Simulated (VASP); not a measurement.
# Cs: single point with r2SCAN

Crystal: Cs.

```xyz
1
Lattice="-3.1349 3.1349 3.1349 3.1349 -3.1349 3.1349 3.1349 3.1349 -3.1349" Properties=species:S:1:pos:R:3 pbc="T T T"
Cs    0.0000    0.0000    0.0000
```

```json
{"Program": "VASP 6.6.1", "Task": "single point", "Functional": "r2SCAN", "Potentials or basis": "VASP PAW PBE potentials, release 64 (Cs_sv)", "Cutoff": "520 eV", "k mesh": "7 × 7 × 7", "Occupations": "methfessel-paxton, width 0.03 eV", "Spin": "no spin polarisation"}
```

| Item | Value |
| --- | --- |
| Pressure | 0.0 GPa |
| Band gap on the k mesh | zero (an odd number of electrons rules out a gap without spin polarisation) |

Levels at points of the mesh, in eV from the Fermi level:
```csv
k point,band 2,band 3,band 4,band 5,band 6,band 7,band 8,band 9
"(0.00, 0.00, 0.00)",-11.19,-11.19,-11.19,-1.69,2.79,2.79,2.79,3.62
```

Run time: 98 s on 1 thread of Intel(R) Xeon(R) Processor (Emerald Rapids), with other jobs on the host, peak memory 0.26 GiB.

Caveat: the PAW data sets were made with another functional, which shifts forces and pressure a little; spin-orbit coupling is left out, which moves the levels of the heavy elements.
